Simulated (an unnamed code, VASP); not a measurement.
# Two plane-wave programs on LaAl2SiRu2

```xyz
6
Lattice="4.3951 0.0000 0.0000 0.0000 4.3951 0.0000 0.0000 0.0000 5.8249" Properties=species:S:1:pos:R:3 pbc="T T T"
La    0.0000    0.0000    2.9125
Si    0.0000    0.0000    0.0000
Al    2.1976    2.1976    1.4861
Al    2.1976    2.1976    4.3388
Ru    0.0000    2.1976    0.0000
Ru    2.1976    0.0000    0.0000
```

Alike in both runs: functional PBEsol; k mesh 4 × 4 × 3; occupations fermi-dirac, width 0.0104 eV; no spin polarisation.

The unnamed code relaxed the structure, and its values are those at the end. VASP's run is a single point on that final structure, the one shown.

|  | VASP | unnamed code |
| --- | --- | --- |
| version | VASP 6.6.1 | unnamed code |
| potentials or method | VASP PAW PBE potentials, release 64 (La, Si, Al, Ru_pv) | PAW plane waves |
| plane-wave cutoff (eV) | 520 | 420 |
| valence electrons in the cell | 49 | 53 |

```tsv
	VASP	unnamed code	unnamed code less VASP
gap on the k mesh at the Fermi level (eV)	none	none	-
pressure (GPa)	0.1	0.0	-0.08
```

VASP's potentials were made for PBE, not for PBEsol. A gap of «none» marks a metal or a gap that the smearing closes. VASP's potentials hold 49 valence electrons a cell and the unnamed code's 53, so a difference there can come from the potentials and not from the codes.

Neither program's run includes spin-orbit coupling.

Run times:

- unnamed code: 12 s of wall time on 1 thread of an Intel Xeon Platinum 8488C (Sapphire Rapids), started by `dft run input.yaml --threads 1 --pin off --max-ram 2560MiB --backend cpu --events-out ev --progress --plain --runs-dir out`.

Each run was timed once on a host shared with other jobs, which can slow it. The unnamed code's time covers its whole relaxation, of 5 steps. The unnamed code was a development build. These times show the scale of the cost.
